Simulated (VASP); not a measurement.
Input of a VASP 6.6.1 run:

The input INCAR:

```
ALGO = Normal
EDIFF = 1E-6
ENCUT = 1340
GGA = PE
GGA_COMPAT = False
ISIF = 2
ISMEAR = -1
ISPIN = 2
LASPH = True
LCHARG = False
LMAXMIX = 4
LORBIT = 11
LREAL = False
LWAVE = False
MAGMOM = 2 0
NBANDS = 22
NELM = 200
PREC = Accurate
SIGMA = 0.05
```

File KPOINTS:

```
k-points
0
Gamma
  11 11 11
```

POSCAR

```
CoO
1.0
    0.0000000000      2.0879894168      2.0879894168
    2.0879894168      0.0000000000      2.0879894168
    2.0879894168      2.0879894168      0.0000000000
Co O
1 1
Direct
    0.0000000000      0.0000000000      0.0000000000
    0.5000000000      0.5000000000      0.5000000000
```

Potentials or basis: VASP PAW PBE potentials, release 64 (Co_sv, O_h).

Run with:

```console
$ cat potpaw_PBE.64/Co_sv/POTCAR potpaw_PBE.64/O_h/POTCAR > POTCAR
$ mpirun -np 1 vasp_std > vasp.out
```

(1) Estimate the net moment.

(2) Estimate the pressure.

(3) Estimate the site moments.

Answers

(1) 2.76 μB per cell.

(2) 8.7 GPa.

(3) Co +2.41; O +0.21 μB.

Caveat: the cell stands under pressure; a cell with one magnetic atom can't hold antiferromagnetic order, which such compounds often take.

Run time: the PBE single point behind this (2 atoms in its input) needed 3.7 min on one MPI rank of Intel Xeon Platinum 8259CL (Skylake/Cascade Lake). The host was shared with other jobs.
